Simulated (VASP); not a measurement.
A run of VASP 6.6.1:

The input INCAR:

```
SYSTEM = CaHOs
ALGO     = Normal         ! electronic algorithm
EDIFF    = 1E-7           ! SCF threshold, eV
EDIFFG   = -0.04          ! ionic threshold
ENCUT    = 600            ! plane-wave cutoff, eV
GGA      = PE             ! functional
GGA_COMPAT= .FALSE.      
IBRION   = 2              ! ionic algorithm
ISIF     = 3              ! what is computed and relaxed
ISMEAR   = 0              ! smearing method
LASPH    = .TRUE.         ! aspherical terms in the spheres
LCHARG   = .FALSE.        ! write CHGCAR
LREAL    = .FALSE.        ! projectors in reciprocal space
LWAVE    = .FALSE.        ! write WAVECAR
NELM     = 120            ! most SCF steps
NELMIN   = 4            
NSW      = 90             ! ionic steps
PREC     = Accurate       ! precision mode
SIGMA    = 0.1            ! smearing width, eV
```

The input KPOINTS:

```
k-points
0
G
  6 6 4
  0 0 0
```

File POSCAR:

```
CaHOs
1.0
    3.0864599500      0.0000000000      0.0000000000
    0.0000000000      3.0864599500      0.0000000000
    0.0000000000      0.0000000000      4.9592822300
Ca H Os
1 1 1
Direct
    0.0000000000      0.0000000000      0.0000000000
    0.5000000000      0.5000000000      0.0000000000
    0.0000000000      0.0000000000      0.5000000000
```

Potentials or basis: VASP PAW PBE potentials, release 64 (Ca_sv, H, Os).

Command:

```bash
$ cat potpaw_PBE.64/Ca_sv/POTCAR potpaw_PBE.64/H/POTCAR potpaw_PBE.64/Os/POTCAR > POTCAR
$ mpirun -np 1 vasp_std > vasp.out
```

Hardware: 1 thread of Intel Xeon 8481C, with other jobs on the host.

**Question.** How long does it take, and how much memory?

**Answer.** Wall time 4.8 min on 1 thread of Intel Xeon 8481C, with other jobs on the host, peak memory 0.21 GiB. Counts: scf iterations 71, k points 30, ion steps 7.
